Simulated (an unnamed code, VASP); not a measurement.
## HgTe in VASP and in the unnamed code

Contents of INCAR:

```
SYSTEM = HgTe
PREC     = Accurate       ! precision mode
ENCUT    = 520            ! plane-wave cutoff, eV
EDIFF    = 1E-6           ! SCF threshold, eV
ISMEAR   = -1             ! smearing method
SIGMA    = 0.05           ! smearing width, eV
LREAL    = .FALSE.        ! projectors in reciprocal space
LASPH    = .TRUE.         ! aspherical terms in the spheres
NELM     = 80             ! most SCF steps
ALGO     = Normal         ! electronic algorithm
ISIF     = 2              ! what is computed and relaxed
LWAVE    = .FALSE.        ! write WAVECAR
LCHARG   = .TRUE.         ! write CHGCAR
GGA      = PS             ! functional
LELF     = .TRUE.         ! ELF
LVHAR    = .TRUE.       
NBANDS   = 26             ! bands
```

File KPOINTS:

```
Automatic mesh
0
G
  4 4 4
  0 0 0
```

POSCAR

```
HgTe
1.0
    2.9925180000     -3.4669290000      0.0000000000
    2.9925180000      3.4669290000      0.0000000000
    0.0000000000      0.0000000000      5.7981570000
Hg Te
2 2
Direct
    0.6569500000      0.3430500000      0.2500000000
    0.3430500000      0.6569500000      0.7500000000
    0.2151910000      0.7848090000      0.2500000000
    0.7848090000      0.2151910000      0.7500000000
```

The input input.yaml:

```yaml
crystal:
  lattice:
    - [2.992518, -3.466929, 0.0]
    - [2.992518, 3.466929, 0.0]
    - [0.0, 0.0, 5.798157]
  atoms:
    - { symbol: Hg, position: [0.65695, 0.34305, 0.25] }
    - { symbol: Hg, position: [0.34305, 0.65695, 0.75] }
    - { symbol: Te, position: [0.215191, 0.784809, 0.25] }
    - { symbol: Te, position: [0.784809, 0.215191, 0.75] }
kpoints:
  mp_grid: { grid: [4, 4, 4] }
  band_path:
    path:
      - [0.0, 0.0, 0.0]
      - [0.4362617401, 0.4362617401, 0.0]
      - [0.0, 0.5, 0.0]
      - [0.0, 0.5, 0.5]
      - [0.4362617401, 0.4362617401, 0.5]
      - [0.0, 0.0, 0.5]
      - [0.0, 0.0, 0.0]
      - [-0.5, 0.5, 0.0]
    npoints: 6
scf:
  occupations: { method: fermi_dirac, width: 0.05 }
hamiltonian:
  xc: pbesol
  pseudopotentials: { kind: all_electron, lapw: { basis_error: 0.002 } }
output:
  forces: true
  stress: true
  eigenvalues: true
```

Alike in both runs: functional PBEsol; k mesh 4 × 4 × 4; occupations fermi-dirac, width 0.05 eV; no spin polarisation.

|  | VASP | unnamed code |
| --- | --- | --- |
| version | VASP 6.6.1 | unnamed code |
| potentials or method | VASP PAW PBE potentials, release 64 (Hg, Te), cutoff 520 eV | all-electron LAPW, scalar-relativistic |
| task | single point | band structure |

The unnamed code gave:

| Property | Result |
| --- | --- |
| gap on the k mesh at the Fermi level (eV) | none |
| pressure (GPa) | -3.2 |
| traceless stress, the component that is largest in VASP (GPa) | 0.86 |
| rms of the force components (eV/Å) | 0.063 |

What did VASP give for the same quantities?

gap on the k mesh at the Fermi level (eV): none; pressure (GPa): -3.1; traceless stress, the component that is largest in VASP (GPa): 0.83; rms of the force components (eV/Å): 0.057.

VASP's potentials were made for PBE, not for PBEsol. Atom by atom the forces differ by 0.006 eV/Å (rms over components). A gap of «none» marks a metal or a gap that the smearing closes. The unnamed code ran all-electron here, and VASP with PAW potentials.

Spin-orbit coupling is off throughout. Noted on the unnamed code's run: the k mesh is thin for a metal, which can move the energy by tens of meV per atom.

Cost of the runs:

- unnamed code: 22 s of wall time on 2 threads of an Intel Xeon Platinum 8259CL (Skylake/Cascade Lake), started by `dft run input.yaml --threads 2 --pin off --max-ram 8192MiB --backend cpu --events-out ev --progress --plain --runs-dir out`.

Each run was timed once on a shared host, so it is rough. A run may also have computed things that aren't shown. The unnamed code was a development build.
